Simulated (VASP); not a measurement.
Input of a VASP 6.6.1 run:

Contents of INCAR:

```
SYSTEM = CoMo
ALGO = Normal
EDIFF = 1E-6
ENCUT = 690
GGA_COMPAT = .FALSE.
ISIF = 2
ISMEAR = -1
LASPH = .TRUE.
LCHARG = .FALSE.
LREAL = .FALSE.
LWAVE = .FALSE.
NBANDS = 22
NELM = 120
PREC = Accurate
SIGMA = 0.05
```

File KPOINTS:

```
k-points
0
G
  14 14 8
  0 0 0
```

File POSCAR:

```
CoMo
1.0
    2.7819204892      0.0000000000      0.0000000000
   -1.3909602446      2.4092138150      0.0000000000
    0.0000000000      0.0000000000      4.3186656721
Co Mo
1 1
Direct
    0.6666666667      0.3333333333      0.5000000000
    0.3333333333      0.6666666667      0.0000000000
```

Potentials or basis: VASP PAW LDA potentials, release 64 (Co_sv, Mo_sv).

Command:

```console
$ cat potpaw_LDA.64/Co_sv/POTCAR potpaw_LDA.64/Mo_sv/POTCAR > POTCAR
$ mpirun -np 1 vasp_std > vasp.out
```

Estimate the pressure.

-30.1 GPa.

What does it give for the band gap on the k mesh?

Zero (an odd number of electrons rules out a gap without spin polarisation).

Stress tensor (GPa, compression positive):
```
-29.89   0.00   0.00
  0.00 -29.89   0.00
  0.00   0.00 -30.44
```

Caveat: the cell stands under tension; the run has no spin polarisation. Spin polarisation is off, so any magnetic state and its effect on volume and gap are missing.

The LDA single point behind this (2 atoms in its input) took 55 s on one MPI rank of Intel Xeon Platinum 8488C (Sapphire Rapids). The host was shared with other jobs, which can slow a run.
